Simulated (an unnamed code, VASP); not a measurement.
**BeWN4 in VASP and in the unnamed code**

```xyz
12
Lattice="-2.5706 2.5706 3.9558 2.5706 -2.5706 3.9558 2.5706 2.5706 -3.9558" Properties=species:S:1:pos:R:3 pbc="T T T"
Be    0.0000    2.5706    1.9779
Be    0.0000    0.0000    0.0000
W     2.5706    0.0000    1.9779
W     0.0000    0.0000    3.9558
N     0.9451    1.2026    2.5233
N     1.3680    0.9451    0.5454
N     1.6255    1.3680   -1.4325
N     1.2026    1.6255    4.5012
N     1.6255   -1.2026    3.4104
N     1.2026   -0.9451    5.3883
N     0.9451    3.7732   -0.5454
N     1.3680    3.5158    1.4325
```

Alike in both runs: functional PBE; k mesh 10 × 10 × 10; occupations gaussian, width 0.1 eV; no spin polarisation.

The unnamed code relaxed the structure, and its values are those at the end. VASP's run is a single point on that final structure, the one shown.

|  | VASP | unnamed code |
| --- | --- | --- |
| version | VASP 6.6.1 | unnamed code |
| potentials or method | VASP PAW PBE potentials, release 64 (Be, W_sv, N) | scalar-relativistic, plane waves, PAW |
| plane-wave cutoff (eV) | 600 | 420 |
| valence electrons in the cell | 72 | 72 |

|  | VASP | unnamed code | unnamed code less VASP |
| --- | --- | --- | --- |
| gap on the k mesh at the Fermi level (eV) | none | none | - |
| pressure (GPa) | 0.7 | 0.0 | -0.68 |
| rms of the force components (eV/Å) | 0.026 | 0.001 | -0.0253 |

A gap of «none» marks a metal or a gap that the smearing closes. With one functional, cell and mesh, what is left measures potentials, basis and numerics.

Spin-orbit coupling is off throughout.

Cost of the runs:

- unnamed code: 253 s of wall time on 1 thread of an Intel Xeon at 2.7 GHz, started by `dft run input.yaml --threads 1 --pin off --max-ram 2560MiB --backend cpu --events-out ev --progress --plain --runs-dir out`.

Each run was timed once on a host shared with other jobs, which can slow it. The unnamed code's time covers its whole relaxation, of 6 steps. The unnamed code was a development build. These times show the scale of the cost.
